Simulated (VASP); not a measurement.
# HfB2 (P6/mmm) in VASP: single point with PBE

Aim: the single point of HfB2 with PBE.

Everything below comes from runs of VASP 6.6.1. Logs are shortened: lines on timing, memory, paths and dates and some standing lists are left out, and cuts for length are marked.

### 1 The cell of the first run

It takes space group P6/mmm (No. 191, hexagonal). Conventional cell: a = 3.143 Å, b = 3.143 Å, c = 3.473 Å, α = 90.00°, β = 90.00°, γ = 120.00°. Hf (site symmetry 6/mmm) has 12 B at 2.51 Å and 6 Hf at 3.14 Å within 3.3 Å. B (site symmetry -6m2) has 3 B at 1.81 Å within 2.4 Å.

### 2 Single point, PBE

The input, INCAR:

```
PREC = Accurate
ENCUT = 520
EDIFF = 1E-7
ISMEAR = 0
SIGMA = 0.05
LREAL = F
LASPH = T
NELM = 60
ALGO = Normal
ISIF = 2
LWAVE = F
LCHARG = F
GGA = PE
NBANDS = 15
```

The input, KPOINTS:

```
regular mesh
0
Gamma
  6 6 6
```

The input, POSCAR:

```
HfB2
1.0
    3.1433302019      0.0000000000      0.0000000000
   -1.5716651009      2.7222038073      0.0000000000
    0.0000000000      0.0000000000      3.4726475493
Hf B
1 2
Direct
    0.0000000000      0.0000000000      0.0000000000
    0.3333333333      0.6666666667      0.5000000000
    0.6666666667      0.3333333333      0.5000000000
```

Potentials or basis: VASP PAW PBE potentials, release 64 (Hf_pv, B).

Launch:

```
$ cat potpaw_PBE.64/Hf_pv/POTCAR potpaw_PBE.64/B/POTCAR > POTCAR
$ mpirun -np 1 vasp_std > vasp.out
```

OUTCAR:

```text
PREC = Accurate
   ENCUT = 520
   EDIFF = 1E-7
   ISMEAR = 0
   LREAL = F
   LASPH = T
   NELM = 60
   ISIF = 2
   GGA = PE

 ion  position               nearest neighbor table
   1  0.000  0.000  0.000-   2 2.51   3 2.51   2 2.51   3 2.51   2 2.51   2 2.51   3 2.51   3 2.51
                             3 2.51   3 2.51   2 2.51   2 2.51
   2  0.333  0.667  0.500-   3 1.81   3 1.81   3 1.81   1 2.51   1 2.51   1 2.51   1 2.51   1 2.51
                             1 2.51
   3  0.667  0.333  0.500-   2 1.81   2 1.81   2 1.81   1 2.51   1 2.51   1 2.51   1 2.51   1 2.51
                             1 2.51

  LATTYP: Found a hexagonal cell.
 ALAT       =     3.1433302019
 C/A-ratio  =     1.1047670229

  Lattice vectors:

 A1 = (   3.1433302019,   0.0000000000,   0.0000000000)
 A2 = (  -1.5716651009,   2.7222038073,   0.0000000000)
 A3 = (   0.0000000000,   0.0000000000,   3.4726475493)

Analysis of symmetry for initial positions (statically):
=====================================================================
 Subroutine PRICEL returns:
 Original cell was already a primitive cell.

 Routine SETGRP: Setting up the symmetry group for a
 hexagonal supercell.

 Subroutine GETGRP returns: Found 24 space group operations
 (whereof 24 operations were pure point group operations)
 out of a pool of 24 trial point group operations.

The static configuration has the point symmetry D_6h.

Analysis of symmetry for dynamics (positions and initial velocities):
=====================================================================
 Subroutine PRICEL returns:
 Original cell was already a primitive cell.

 Routine SETGRP: Setting up the symmetry group for a
 hexagonal supercell.

 Subroutine GETGRP returns: Found 24 space group operations
 (whereof 24 operations were pure point group operations)
 out of a pool of 24 trial point group operations.

The dynamic configuration has the point symmetry D_6h.

 Subroutine INISYM returns: Found 24 space group operations
 (whereof 24 operations are pure point group operations),
 and found     1 'primitive' translations

----------------------------------------------------------------------------------------

                                     Primitive cell

  volume of cell :      29.7147

  direct lattice vectors                    reciprocal lattice vectors
     3.143330202  0.000000000  0.000000000     0.318133933  0.183674712  0.000000000
    -1.571665101  2.722203807  0.000000000     0.000000000  0.367349424  0.000000000
     0.000000000  0.000000000  3.472647549     0.000000000  0.000000000  0.287964726

  length of vectors
     3.143330202  3.143330202  3.472647549     0.367349424  0.367349424  0.287964726

  position of ions in fractional coordinates (direct lattice)
     0.000000000  0.000000000  0.000000000
     0.333333333  0.666666667  0.500000000
     0.666666667  0.333333333  0.500000000

  ion indices of the primitive-cell ions
   primitive index   ion index
                 1           1
                 2           2
                 3           3

----------------------------------------------------------------------------------------

 KPOINTS: regular mesh

Automatic generation of k-mesh.
 Grid dimensions read from file:
 generate k-points for:    6    6    6

 Generating k-lattice:

  Cartesian coordinates                     Fractional coordinates (reciprocal lattice)
     0.053022322  0.030612452  0.000000000     0.166666667  0.000000000  0.000000000
     0.000000000  0.061224904  0.000000000     0.000000000  0.166666667  0.000000000
     0.000000000  0.000000000  0.047994121     0.000000000  0.000000000  0.166666667

  Length of vectors
     0.061224904  0.061224904  0.047994121

  Shift w.r.t. Gamma in fractional coordinates (k-lattice)
     0.000000000  0.000000000  0.000000000

 Subroutine IBZKPT returns following result:
 ===========================================

 Found     28 irreducible k-points:

 Following reciprocal coordinates:
            Coordinates               Weight
  0.000000  0.000000  0.000000      1.000000
  0.166667  0.000000  0.000000      6.000000
  0.333333  0.000000  0.000000      6.000000
  0.500000  0.000000  0.000000      3.000000
  0.166667  0.166667  0.000000      6.000000
  0.333333  0.166667  0.000000     12.000000
[... 16 lines left out ...]
  0.166667  0.000000  0.500000      6.000000
  0.333333  0.000000  0.500000      6.000000
 [... further k-points ...]
   k-points           NKPTS =     28   k-points in BZ     NKDIM =     28   number of bands    NBANDS=     15
   number of dos      NEDOS =    301   number of ions     NIONS =      3
   total plane-waves  NPLWV =  16128
   dimension x,y,z NGX =    24 NGY =   24 NGZ =   28
   dimension x,y,z NGXF=    48 NGYF=   48 NGZF=   56
   ions per type =               1   2
   NGX,Y,Z   is equivalent  to a cutoff of  12.69, 12.69, 13.40 a.u.
   NGXF,Y,Z  is equivalent  to a cutoff of  25.39, 25.39, 26.81 a.u.
 SYSTEM =  unknown system
   PREC   = accura    normal or accurate (medium, high low for compatibility)
   ISTART =      0    job   : 0-new  1-cont  2-samecut
   ICHARG =      2    charge: 1-file 2-atom 10-const
   ISPIN  =      1    spin polarized calculation?
   LNONCOLLINEAR =      F non collinear calculations
   LSORBIT =      F    spin-orbit coupling
   LASPH  =      T    aspherical Exc in radial PAW
   ENCUT  =  520.0 eV  38.22 Ry    6.18 a.u.   5.84  5.84  6.46*2*pi/ulx,y,z
   NELM   =     60;   NELMIN=  2; NELMDL= -5     # of ELM steps
   EDIFF  = 0.1E-06   stopping-criterion for ELM
   LREAL  =      F    real-space projection
   EDIFFG = 0.1E-05   stopping-criterion for IOM
   NSW    =      0    number of steps for IOM
   IBRION =     -1    ionic relax: 0-MD 1-quasi-New 2-CG
   NFREE  =      0    steps in history (QN), initial steepest desc. (CG)
   ISIF   =      2    stress and relaxation
   ISYM   =      2    0-nonsym 1-usesym 2-fastsym
   POTIM  = 0.5000    time-step for ionic-motion
   TEBEG  =    0.0;   TEEND  =   0.0 temperature during run
   PSTRESS=    0.0 pullay stress
   NELECT =      16.0000    total number of electrons
   NUPDOWN=      -1.0000    fix difference up-down
   EMIN   =  10.00;   EMAX   =-10.00  energy-range for DOS
   EFERMI =   0.00;   METHOD = LEGACY
   ISMEAR =     0;   SIGMA  =   0.05  broadening in eV -4-tet -1-fermi 0-gaus
   EFERMI_NEDOS =   21; number of points for ismear=-14 and -15
   IALGO  =     38    algorithm
   IMIX   =      4    mixing-type and parameters
     AMIX     =   0.40;   BMIX     =  1.00
     AMIX_MAG =   1.60;   BMIX_MAG =  1.00
  volume/ion in A,a.u.               =       9.90        66.84
  Fermi-wavevector in a.u.,A,eV,Ry     =   1.331857  2.516845 24.134612  1.773844
  Thomas-Fermi vector in A             =   2.460836
   LORBIT       =      0    0 simple, 1 ext, 2 COOP (PROOUT), +10 PAW based schemes
   GGA     = PE    functional components
   LHFCALC =     F    Hartree Fock is set to
   AEXX    =    0.0000 exact exchange contribution
   IVDW    =     0    specifies the selected vdW correction
   LEPSILON=     F    determine dielectric tensor
   LRPA    =     F    only Hartree local field effects (RPA)
 non-spin polarized calculation
 Gauss-broadening in eV      SIGMA  =   0.05
  energy-cutoff  :      520.00
  volume of cell :       29.71
 maximum number of plane-waves:       816
 NGX is ok and might be reduce to    24
   NGX = 11   NGY = 11   NGZ = 13

 number of electron      15.9999998 magnetization

 Free energy of the ion-electron system (eV)
  ---------------------------------------------------
  ext. energy  EPLUGINS =         0.00000000
  ---------------------------------------------------
  free energy    TOTEN  =       -26.34431324 eV

  energy without entropy =      -26.34301102  energy(sigma->0) =      -26.34366213

 E-fermi :   7.2939     XC(G=0): -12.5975

 val. band max:        7.1829649713   @ k =   0.1667   0.1667   0.1667
 cond. band min:       7.3181924679   @ k =   0.1667   0.1667   0.1667
 fundamental gap:      0.1352274966
 Fermi energy:         7.2939298054

 k-point     1 :       0.0000    0.0000    0.0000
  band No.  band energies     occupation
      1     -22.9682      2.00000
      2     -22.4473      2.00000
      3     -22.4473      2.00000
      4      -6.0883      2.00000
      5       4.6888      2.00000
      6       4.7490      2.00000
      7       4.7490      2.00000
      8       4.9103      2.00000
      9      11.6933      0.00000
     10      11.6933      0.00000
     11      12.3704      0.00000
     12      12.3704      0.00000
     13      12.6149      0.00000
     14      12.6275      0.00000
     15      12.6275      0.00000

 k-point     2 :       0.1667    0.0000    0.0000
  band No.  band energies     occupation
      1     -22.9356      2.00000
      2     -22.6459      2.00000
      3     -22.4917      2.00000
      4      -5.5047      2.00000
      5       3.3094      2.00000
      6       4.4664      2.00000
      7       4.6877      2.00000
      8       5.1902      2.00000
      9      10.1284      0.00000
     10      11.3194      0.00000
     11      11.3643      0.00000
     12      12.0224      0.00000
     13      13.6289      0.00000
     14      14.6178      0.00000
     15      14.7607      0.00000

 k-point     3 :       0.3333    0.0000    0.0000
  band No.  band energies     occupation
      1     -23.0222      2.00000
      2     -22.8698      2.00000
      3     -22.5792      2.00000
      4      -3.9604      2.00000
      5       0.7834      2.00000
      6       3.8130      2.00000
      7       4.4024      2.00000
      8       5.2414      2.00000
      9      10.5102      0.00000
     10      10.5786      0.00000
     11      10.6811      0.00000
     12      12.2754      0.00000
     13      13.7281      0.00000
     14      16.6722      0.00000
     15      18.0199      0.00000

 k-point     4 :       0.5000    0.0000    0.0000
  band No.  band energies     occupation
      1     -23.2011      2.00000
      2     -22.8366      2.00000
      3     -22.6223      2.00000
      4      -2.1178      2.00000
      5      -1.3944      2.00000
      6       3.5600      2.00000
      7       4.2178      2.00000
      8       4.8056      2.00000
      9       9.7824      0.00000
     10      10.4018      0.00000
     11      13.2533      0.00000
     12      13.3831      0.00000
     13      14.0014      0.00000
     14      14.9868      0.00000
     15      18.7903      0.00000
[... 307 lines left out ...]
 k-point    22 :       0.0000    0.0000    0.5000
  band No.  band energies     occupation
      1     -23.2480      2.00000
      2     -22.4262      2.00000
      3     -22.4262      2.00000
      4      -3.6731      2.00000
      5      -0.6868      2.00000
      6       6.4507      2.00000
      7       6.4507      2.00000
      8       7.9493      0.00000
      9       7.9493      0.00000
     10       8.6890      0.00000
     11       8.6890      0.00000
     12       9.9568      0.00000
     13      12.7156      0.00000
     14      14.9233      0.00000
     15      18.8642      0.00000

 k-point    23 :       0.1667    0.0000    0.5000
  band No.  band energies     occupation
      1     -23.2052      2.00000
      2     -22.6176      2.00000
      3     -22.4685      2.00000
      4      -3.5276      2.00000
      5       0.1545      2.00000
      6       3.9821      2.00000
      7       4.6553      2.00000
      8       6.9434      2.00000
      9       9.5279      0.00000
     10       9.6668      0.00000
     11      10.4132      0.00000
     12      10.4584      0.00000
     13      15.0471      0.00000
     14      15.9456      0.00000
     15      18.5543      0.00000

 k-point    24 :       0.3333    0.0000    0.5000
  band No.  band energies     occupation
      1     -23.1182      2.00000
      2     -22.9819      2.00000
      3     -22.5518      2.00000
      4      -3.0856      2.00000
      5       1.3583      2.00000
      6       2.0435      2.00000
      7       3.1828      2.00000
      8       5.2523      2.00000
      9      10.9693      0.00000
     10      11.4631      0.00000
     11      11.8218      0.00000
     12      13.5937      0.00000
     13      15.9120      0.00000
     14      16.5749      0.00000
     15      18.7818      0.00000

 [... further k-points ...]

------------------------ aborting loop because EDIFF is reached ----------------------------------------

  FORCE on cell =-STRESS in cart. coord.  units (eV):
  Direction    XX          YY          ZZ          XY          YZ          ZX
  --------------------------------------------------------------------------------------
  -------------------------------------------------------------------------------------
  Total        0.2870226      0.2870226      0.0543041      0.0000000      0.0000000      0.0000000
  in kB       15.4758781     15.4758781      2.9280076      0.0000000      0.0000000      0.0000000
  external PRESSURE =      11.2932546 kB  Pullay stress =       0.0000000 kB

 VOLUME and BASIS-vectors are now :
 -----------------------------------------------------------------------------
  energy-cutoff  :      520.00
  volume of cell :       29.71
      direct lattice vectors                 reciprocal lattice vectors
     3.143330202  0.000000000  0.000000000     0.318133933  0.183674712  0.000000000
    -1.571665101  2.722203807  0.000000000     0.000000000  0.367349424  0.000000000
     0.000000000  0.000000000  3.472647549     0.000000000  0.000000000  0.287964726

 POSITION                                       TOTAL-FORCE (eV/Angst)
 -----------------------------------------------------------------------------------
      0.00000      0.00000      0.00000        -0.000000      0.000000      0.000000
     -0.00000      1.81480      1.73632         0.000000      0.000000      0.000000
      1.57167      0.90740      1.73632        -0.000000     -0.000000      0.000000
 -----------------------------------------------------------------------------------
    total drift:                               -0.000000      0.000000      0.000000

  FREE ENERGIE OF THE ION-ELECTRON SYSTEM (eV)
  ---------------------------------------------------
  free  energy   TOTEN  =       -26.3443132353 eV

  energy  without entropy=      -26.3430110183  energy(sigma->0) =      -26.34366213
```

Wall time 23 s (1 thread of AMD EPYC 7R13, shared host); peak memory 0.12 GiB.

What came out:

```
Free energy            : -26.3443 eV
Pressure               : 1.1 GPa
Band gap on the k mesh : zero (band 8 reaches 8.43 eV, above the bottom of band 9 at 7.32 eV)
```

Caveat: the k points lie up to 0.38 Å⁻¹ apart; spin-orbit coupling is left out, which moves the levels of the heavy elements.
